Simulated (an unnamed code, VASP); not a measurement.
# Te2Mo in VASP and in the unnamed code

INCAR

```
SYSTEM = Te2Mo
ALGO = Normal ; EDIFF = 1E-7
EDIFFG = -0.01 ; ENCUT = 600
GGA = PS ; IBRION = 2
ISIF = 3 ; ISMEAR = 0
LASPH = .True. ; LCHARG = .False.
LREAL = .False. ; LWAVE = .False.
NELM = 60 ; NSW = 80
PREC = Accurate ; SIGMA = 0.02
```

KPOINTS

```
k-points
0
Gamma
  12 12 2
  0 0 0
```

File POSCAR:

```
Te2Mo
1.0
    3.4891229165      0.0000000000      0.0000000000
   -1.7445614582      3.0216690826      0.0000000000
    0.0000000000      0.0000000000     24.1184090049
Mo Te
2 4
Direct
    0.6666666667      0.3333333333      0.1452747847
    0.3333333333      0.6666666667      0.8547252153
    0.3333333333      0.6666666667      0.2201665314
    0.6666666667      0.3333333333      0.9298192330
    0.3333333333      0.6666666667      0.0701807670
    0.6666666667      0.3333333333      0.7798334686
```

Input for the unnamed code:

```yaml
crystal:
  lattice:
    - [3.4891229165, 0.0, 0.0]
    - [-1.7445614582, 3.0216690826, 0.0]
    - [0.0, 0.0, 24.1184090049]
  atoms:
    - { symbol: Mo, position: [0.6666666667, 0.3333333333, 0.1452747847] }
    - { symbol: Mo, position: [0.3333333333, 0.6666666667, 0.8547252153] }
    - { symbol: Te, position: [0.3333333333, 0.6666666667, 0.2201665314] }
    - { symbol: Te, position: [0.6666666667, 0.3333333333, 0.929819233] }
    - { symbol: Te, position: [0.3333333333, 0.6666666667, 0.070180767] }
    - { symbol: Te, position: [0.6666666667, 0.3333333333, 0.7798334686] }
basis:
  ecutwfc: 420
kpoints:
  mp_grid: { grid: [12, 12, 2] }
hamiltonian:
  xc: pbesol
scf:
  occupations: { method: gaussian, width: 0.02 }
output:
  forces: true
  stress: true
  eigenvalues: true
relax:
  adjacent_minimum: "off"
  f_tol: 0.01
  max_steps: 60
  cell: { stress_tol: 0.1 }
```

Alike in both runs: task relaxation of cell and atoms; functional PBEsol; k mesh 12 × 12 × 2; occupations gaussian, width 0.02 eV; no spin polarisation.

```csv
,VASP,unnamed code
version,VASP 6.6.1,unnamed code
potentials or method,"VASP PAW PBE potentials, release 64 (Mo_sv, Te), cutoff 600 eV","scalar-relativistic, plane waves, PAW"
valence electrons in the cell,52,92
```

```csv
,VASP,unnamed code,unnamed code less VASP
"gap on the k mesh at the Fermi level, each at its own relaxed structure (eV)",1.03,1.02,-0.008
relaxed volume (Å³/atom),42.41,42.43,+0.017
relaxed length of the cell vector where the two differ most (Å),24.089,24.101,+0.0124
```

VASP's potentials were made for PBE, not for PBEsol. VASP's potentials hold 52 valence electrons a cell and the unnamed code's 92, so a difference there can come from the potentials and not from the codes.

Neither program's run includes spin-orbit coupling.

Time and hardware:

|  | VASP | unnamed code |
| --- | --- | --- |
| wall time | not given | 161 s |
| run on | 1 core | 1 thread |
| processor | virtual AMD Turin | Arm Neoverse V1 |
| launch command | `mpirun -np 1 vasp_std > vasp.out` | `dft run input.yaml --threads 1 --pin off --max-ram 2560MiB --backend cpu --events-out ev --progress --plain --runs-dir out` |

Each time is that of a single run on a shared host, so it is rough. The unnamed code's time covers its whole relaxation, of 4 steps. The unnamed code was a development build.
